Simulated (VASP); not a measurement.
# MgO5 (F-43m) in VASP: single point with PBE

Aim: the single point of MgO5 with PBE.

Everything below comes from runs of VASP 6.6.1. Logs are shortened: lines on timing, memory, paths and dates and some standing lists are left out, and cuts for length are marked.

## (1) The cell of the first run

It takes space group F-43m (No. 216, cubic). The conventional cell has a = 7.475 Å, b = 7.475 Å, c = 7.475 Å, α = 90.00°, β = 90.00°, γ = 90.00°. Within 2.6 Å of Mg (site symmetry -43m) lie 4 O at 1.98 Å. Within 2.6 Å of O (site symmetry 3m) lie 1 Mg at 1.98 Å and 3 O at 2.05 Å. O (site symmetry -43m) has 12 O at 3.06 Å and 6 Mg at 3.74 Å within 4.0 Å.

The cell was generated, and may not be a known phase.

## (2) Single point, PBE, collinear spin, ferromagnetic start

The input, INCAR:

```
  ALGO = Normal
  EDIFF = 1E-6
  ENCUT = 840
  GGA = PE
  GGA_COMPAT = F
  ISIF = 2
  ISMEAR = 0
  ISPIN = 2
  LASPH = T
  LCHARG = F
  LORBIT = 11
  LREAL = F
  LWAVE = F
  MAGMOM = 0 1 1 1 1 1
  NBANDS = 33
  NELM = 200
  PREC = Accurate
  SIGMA = 0.1
```

The input, KPOINTS:

```
k-points
0
Gamma
  4 4 4
```

The input, POSCAR:

```
MgO5
1.0
    0.0000000000      3.7375123805      3.7375123805
    3.7375123805      0.0000000000      3.7375123805
    3.7375123805      3.7375123805      0.0000000000
Mg O
1 5
Direct
    0.0000000000      0.0000000000      0.0000000000
    0.1528759363      0.1528759363      0.1528759363
    0.1528759363      0.1528759363      0.5413721912
    0.1528759363      0.5413721912      0.1528759363
    0.5413721912      0.1528759363      0.1528759363
    0.5000000000      0.5000000000      0.5000000000
```

Potentials or basis: VASP PAW PBE potentials, release 64 (Mg_sv, O).

On the command line:

```bash
cat potpaw_PBE.64/Mg_sv/POTCAR potpaw_PBE.64/O/POTCAR > POTCAR
mpirun -np 1 vasp_std > vasp.out
```

OUTCAR:

```text
EDIFF = 1E-6
   ENCUT = 840
   GGA = PE
   ISIF = 2
   ISMEAR = 0
   ISPIN = 2
   LASPH = T
   LORBIT = 11
   LREAL = F
   NELM = 200
   PREC = Accurate

 ion  position               nearest neighbor table
   1  0.000  0.000  0.000-   3 1.98   4 1.98   5 1.98   2 1.98
   2  0.153  0.153  0.153-   1 1.98
   3  0.153  0.153  0.541-   1 1.98
   4  0.153  0.541  0.153-   1 1.98
   5  0.541  0.153  0.153-   1 1.98
   6  0.500  0.500  0.500-

  LATTYP: Found a face centered cubic cell.
 ALAT       =     7.4750247610

  Lattice vectors:

 A1 = (   0.0000000000,   3.7375123805,   3.7375123805)
 A2 = (   3.7375123805,   0.0000000000,   3.7375123805)
 A3 = (   3.7375123805,   3.7375123805,   0.0000000000)

Analysis of symmetry for initial positions (statically):
=====================================================================
 Subroutine PRICEL returns:
 Original cell was already a primitive cell.

 Routine SETGRP: Setting up the symmetry group for a
 face centered cubic supercell.

 Subroutine GETGRP returns: Found 24 space group operations
 (whereof 24 operations were pure point group operations)
 out of a pool of 48 trial point group operations.

The static configuration has the point symmetry T_d .

Analysis of symmetry for dynamics (positions and initial velocities):
=====================================================================
 Subroutine PRICEL returns:
 Original cell was already a primitive cell.

 Routine SETGRP: Setting up the symmetry group for a
 face centered cubic supercell.

 Subroutine GETGRP returns: Found 24 space group operations
 (whereof 24 operations were pure point group operations)
 out of a pool of 48 trial point group operations.

The dynamic configuration has the point symmetry T_d .

Analysis of structural, dynamic, and magnetic symmetry:
=====================================================================
 Subroutine PRICEL returns:
 Original cell was already a primitive cell.

 Routine SETGRP: Setting up the symmetry group for a
 face centered cubic supercell.

 Subroutine GETGRP returns: Found 24 space group operations
 (whereof 24 operations were pure point group operations)
 out of a pool of 48 trial point group operations.

The overall configuration has the point symmetry T_d .

 Subroutine INISYM returns: Found 24 space group operations
 (whereof 24 operations are pure point group operations),
 and found     1 'primitive' translations

----------------------------------------------------------------------------------------

                                     Primitive cell

  volume of cell :     104.4186

  direct lattice vectors                    reciprocal lattice vectors
     0.000000000  3.737512381  3.737512381    -0.133778821  0.133778821  0.133778821
     3.737512381  0.000000000  3.737512381     0.133778821 -0.133778821  0.133778821
     3.737512381  3.737512381  0.000000000     0.133778821  0.133778821 -0.133778821

  length of vectors
     5.285640698  5.285640698  5.285640698     0.231711715  0.231711715  0.231711715

  position of ions in fractional coordinates (direct lattice)
     0.000000000  0.000000000  0.000000000
     0.152875936  0.152875936  0.152875936
     0.152875936  0.152875936  0.541372191
     0.152875936  0.541372191  0.152875936
     0.541372191  0.152875936  0.152875936
     0.500000000  0.500000000  0.500000000

  ion indices of the primitive-cell ions
   primitive index   ion index
                 1           1
                 2           2
                 3           3
                 4           4
                 5           5
                 6           6

----------------------------------------------------------------------------------------

 KPOINTS: k-points

Automatic generation of k-mesh.
 Grid dimensions read from file:
 generate k-points for:    4    4    4

 Generating k-lattice:

  Cartesian coordinates                     Fractional coordinates (reciprocal lattice)
    -0.033444705  0.033444705  0.033444705     0.250000000  0.000000000  0.000000000
     0.033444705 -0.033444705  0.033444705     0.000000000  0.250000000  0.000000000
     0.033444705  0.033444705 -0.033444705     0.000000000  0.000000000  0.250000000

  Length of vectors
     0.057927929  0.057927929  0.057927929

  Shift w.r.t. Gamma in fractional coordinates (k-lattice)
     0.000000000  0.000000000  0.000000000

 Subroutine IBZKPT returns following result:
 ===========================================

 Found      8 irreducible k-points:

 Following reciprocal coordinates:
            Coordinates               Weight
  0.000000  0.000000  0.000000      1.000000
  0.250000  0.000000  0.000000      8.000000
  0.500000  0.000000  0.000000      4.000000
  0.250000  0.250000  0.000000      6.000000
  0.500000  0.250000  0.000000     24.000000
 -0.250000  0.250000  0.000000     12.000000
  0.500000  0.500000  0.000000      3.000000
 -0.250000  0.500000  0.250000      6.000000
   k-points           NKPTS =      8   k-points in BZ     NKDIM =      8   number of bands    NBANDS=     33
   number of dos      NEDOS =    301   number of ions     NIONS =      6
   total plane-waves  NPLWV = 125000
   dimension x,y,z NGX =    50 NGY =   50 NGZ =   50
   dimension x,y,z NGXF=   100 NGYF=  100 NGZF=  100
   ions per type =               1   5
   NGX,Y,Z   is equivalent  to a cutoff of  15.73, 15.73, 15.73 a.u.
   NGXF,Y,Z  is equivalent  to a cutoff of  31.45, 31.45, 31.45 a.u.
 SYSTEM =  unknown system
   PREC   = accura    normal or accurate (medium, high low for compatibility)
   ISTART =      0    job   : 0-new  1-cont  2-samecut
   ICHARG =      2    charge: 1-file 2-atom 10-const
   ISPIN  =      2    spin polarized calculation?
   LNONCOLLINEAR =      F non collinear calculations
   LSORBIT =      F    spin-orbit coupling
   LASPH  =      T    aspherical Exc in radial PAW
   ENCUT  =  840.0 eV  61.74 Ry    7.86 a.u.  12.49 12.49 12.49*2*pi/ulx,y,z
   NELM   =    200;   NELMIN=  2; NELMDL= -5     # of ELM steps
   EDIFF  = 0.1E-05   stopping-criterion for ELM
   LREAL  =      F    real-space projection
   EDIFFG = 0.1E-04   stopping-criterion for IOM
   NSW    =      0    number of steps for IOM
   IBRION =     -1    ionic relax: 0-MD 1-quasi-New 2-CG
   NFREE  =      0    steps in history (QN), initial steepest desc. (CG)
   ISIF   =      2    stress and relaxation
   ISYM   =      2    0-nonsym 1-usesym 2-fastsym
   POTIM  = 0.5000    time-step for ionic-motion
   TEBEG  =    0.0;   TEEND  =   0.0 temperature during run
   PSTRESS=    0.0 pullay stress
   NELECT =      40.0000    total number of electrons
   NUPDOWN=      -1.0000    fix difference up-down
   EMIN   =  10.00;   EMAX   =-10.00  energy-range for DOS
   EFERMI =   0.00;   METHOD = LEGACY
   ISMEAR =     0;   SIGMA  =   0.10  broadening in eV -4-tet -1-fermi 0-gaus
   EFERMI_NEDOS =   21; number of points for ismear=-14 and -15
   IALGO  =     38    algorithm
   IMIX   =      4    mixing-type and parameters
     AMIX     =   0.40;   BMIX     =  1.00
     AMIX_MAG =   1.60;   BMIX_MAG =  1.00
  volume/ion in A,a.u.               =      17.40       117.44
  Fermi-wavevector in a.u.,A,eV,Ry     =   1.188964  2.246817 19.233691  1.413636
  Thomas-Fermi vector in A             =   2.325082
   LORBIT       =     11    0 simple, 1 ext, 2 COOP (PROOUT), +10 PAW based schemes
   GGA     = PE    functional components
   LHFCALC =     F    Hartree Fock is set to
   AEXX    =    0.0000 exact exchange contribution
   IVDW    =     0    specifies the selected vdW correction
   LEPSILON=     F    determine dielectric tensor
   LRPA    =     F    only Hartree local field effects (RPA)
 spin polarized calculation
 Gauss-broadening in eV      SIGMA  =   0.10
  energy-cutoff  :      840.00
  volume of cell :      104.42
 maximum number of plane-waves:      5817
 NGX is ok and might be reduce to    50

 number of electron      39.9999993 magnetization       7.9990994

 Free energy of the ion-electron system (eV)
  ---------------------------------------------------
  ext. energy  EPLUGINS =         0.00000000
  ---------------------------------------------------
  free energy    TOTEN  =       -20.75945554 eV

  energy without entropy =      -20.72957486  energy(sigma->0) =      -20.74451520

 E-fermi :  -2.1282     XC(G=0):  -7.6113

 val. band max:       -2.1669604601   @ k =   0.5000   0.5000   0.0000
 cond. band min:      -2.1244612167   @ k =  -0.2500   0.2500   0.0000
 fundamental gap:      0.0424992435
 Fermi energy:        -2.1281967671

 spin component 1

 k-point     1 :       0.0000    0.0000    0.0000
  band No.  band energies     occupation
      1     -76.0211      1.00000
      2     -42.7903      1.00000
      3     -42.7903      1.00000
      4     -42.7903      1.00000
      5     -21.6755      1.00000
      6     -20.0615      1.00000
[... 24 lines left out ...]
     31       9.9525      0.00000
     32       9.9525      0.00000

 k-point     2 :       0.2500    0.0000    0.0000
  band No.  band energies     occupation
      1     -76.0210      1.00000
      2     -42.7903      1.00000
      3     -42.7903      1.00000
      4     -42.7903      1.00000
      5     -21.6197      1.00000
      6     -20.0802      1.00000
[... 24 lines left out ...]
     31      10.4255      0.00000
     32      10.9297      0.00000
[... 173 lines left out ...]
     31      12.1256      0.00000
     32      13.0462      0.00000

 k-point     8 :      -0.2500    0.5000    0.2500
  band No.  band energies     occupation
      1     -76.0210      1.00000
      2     -42.7903      1.00000
      3     -42.7903      1.00000
      4     -42.7903      1.00000
      5     -21.5176      1.00000
      6     -20.1144      1.00000
[... 24 lines left out ...]
     31      11.9405      0.00000
     32      12.0071      0.00000
 Fermi energy:        -2.1281967671

 spin component 2

 k-point     1 :       0.0000    0.0000    0.0000
  band No.  band energies     occupation
      1     -75.9829      1.00000
      2     -42.7453      1.00000
      3     -42.7453      1.00000
      4     -42.7453      1.00000
      5     -19.3798      1.00000
      6     -16.8642      1.00000
[... 24 lines left out ...]
     31      10.6459      0.00000
     32      10.6459      0.00000

 k-point     2 :       0.2500    0.0000    0.0000
  band No.  band energies     occupation
      1     -75.9828      1.00000
      2     -42.7453      1.00000
      3     -42.7453      1.00000
      4     -42.7453      1.00000
      5     -19.3150      1.00000
      6     -16.9328      1.00000
[... 24 lines left out ...]
     31      11.2062      0.00000
     32      11.5623      0.00000
[... 173 lines left out ...]
     31      12.9834      0.00000
     32      13.6720      0.00000

 k-point     8 :      -0.2500    0.5000    0.2500
  band No.  band energies     occupation
      1     -75.9828      1.00000
      2     -42.7454      1.00000
      3     -42.7453      1.00000
      4     -42.7453      1.00000
      5     -19.1953      1.00000
      6     -17.0021      1.00000
[... 24 lines left out ...]
     31      12.6464      0.00000
     32      12.6555      0.00000
 [bands above 32 left out]

------------------------ aborting loop because EDIFF is reached ----------------------------------------

  FORCE on cell =-STRESS in cart. coord.  units (eV):
  Direction    XX          YY          ZZ          XY          YZ          ZX
  --------------------------------------------------------------------------------------
  -------------------------------------------------------------------------------------
  Total        0.0337480      0.0337480      0.0337480     -0.0000000      0.0000000     -0.0000000
  in kB        0.5178219      0.5178219      0.5178219     -0.0000000      0.0000000     -0.0000000
  external PRESSURE =       0.5178219 kB  Pullay stress =       0.0000000 kB

 VOLUME and BASIS-vectors are now :
 -----------------------------------------------------------------------------
  energy-cutoff  :      840.00
  volume of cell :      104.42
      direct lattice vectors                 reciprocal lattice vectors
     0.000000000  3.737512381  3.737512381    -0.133778821  0.133778821  0.133778821
     3.737512381  0.000000000  3.737512381     0.133778821 -0.133778821  0.133778821
     3.737512381  3.737512381  0.000000000     0.133778821  0.133778821 -0.133778821

 POSITION                                       TOTAL-FORCE (eV/Angst)
 -----------------------------------------------------------------------------------
      0.00000      0.00000      0.00000        -0.000000      0.000000     -0.000000
      1.14275      1.14275      1.14275         0.024980      0.024980      0.024980
      2.59476      2.59476      1.14275        -0.024980     -0.024980      0.024980
      2.59476      1.14275      2.59476        -0.024980      0.024980     -0.024980
      1.14275      2.59476      2.59476         0.024980     -0.024980     -0.024980
      3.73751      3.73751      3.73751        -0.000000      0.000000     -0.000000
 -----------------------------------------------------------------------------------
    total drift:                               -0.000000     -0.000000     -0.000000

  FREE ENERGIE OF THE ION-ELECTRON SYSTEM (eV)
  ---------------------------------------------------
  free  energy   TOTEN  =       -20.7594555425 eV

  energy  without entropy=      -20.7295748610  energy(sigma->0) =      -20.74451520

 total charge

# of ion       s       p       d       tot
------------------------------------------
    1        2.073   5.998   0.034   8.104
    2        1.605   3.104   0.000   4.709
    3        1.605   3.104   0.000   4.709
    4        1.605   3.104   0.000   4.709
    5        1.605   3.104   0.000   4.709
    6        1.622   2.930   0.000   4.552
--------------------------------------------------
tot         10.113  21.344   0.034  31.491

 magnetization (x)

# of ion       s       p       d       tot
------------------------------------------
    1        0.011   0.019   0.010   0.040
    2        0.039   1.220   0.000   1.259
    3        0.039   1.220   0.000   1.259
    4        0.039   1.220   0.000   1.259
    5        0.039   1.220   0.000   1.259
    6        0.016   1.529   0.000   1.545
--------------------------------------------------
tot          0.183   6.428   0.010   6.620
```

Run time: 2.2 min. Hardware: 1 thread of Intel Xeon Platinum 8275CL at 3.00GHz (Skylake/Cascade Lake), shared host; peak memory 0.46 GiB.

Results:

```yaml
Free_energy: -20.7595 eV
Pressure: 0.1 GPa
Largest_force: 0.043 eV/Å
Band_gap_on_the_k_mesh: zero (filled and empty bands overlap)
Net_moment: 8.00 μB per cell
Site_moments: Mg +0.04; O +1.26, +1.54 (each value once) μB
Valence_electrons_inside_the_program's_atomic_spheres: Mg 8.10; O 4.71, 4.55 (each value once)
```

Forces in eV/Å, atoms in the order of the input:
```
Mg   0.000  0.000  0.000
O    0.025  0.025  0.025
O   -0.025 -0.025  0.025
O   -0.025  0.025 -0.025
O    0.025 -0.025 -0.025
O    0.000  0.000  0.000
```

Levels at points of the mesh, in eV from the Fermi level:
Spin up:
```csv
k point,band 21,band 22,band 23,band 24,band 25,band 26,band 27,band 28
"(0.00, 0.00, 0.00)",-0.78,-0.71,-0.71,-0.71,5.44,10.33,10.33,10.33
"(0.50, 0.00, 0.00)",-1.22,-0.77,-0.73,-0.73,7.01,7.87,10.15,10.15
"(0.50, 0.50, 0.00)",-1.29,-1.20,-0.74,-0.74,7.32,8.11,9.97,9.97
```
Spin down:
```tsv
k point	band 13	band 14	band 15	band 16	band 17	band 18	band 19	band 20
(0.00, 0.00, 0.00)	-2.31	-1.01	-1.01	0.14	0.14	0.14	1.83	1.83
(0.50, 0.00, 0.00)	-2.01	-0.87	-0.87	-0.19	0.07	0.07	0.73	1.29
(0.50, 0.50, 0.00)	-1.79	-1.36	-0.60	-0.04	-0.04	0.20	0.54	1.25
```

Caveat: the k points lie up to 0.36 Å⁻¹ apart; semilocal functionals underestimate gaps, and a narrow one can read as zero.

The gap in the log of VASP goes by the Fermi energy; the results here count the filled bands.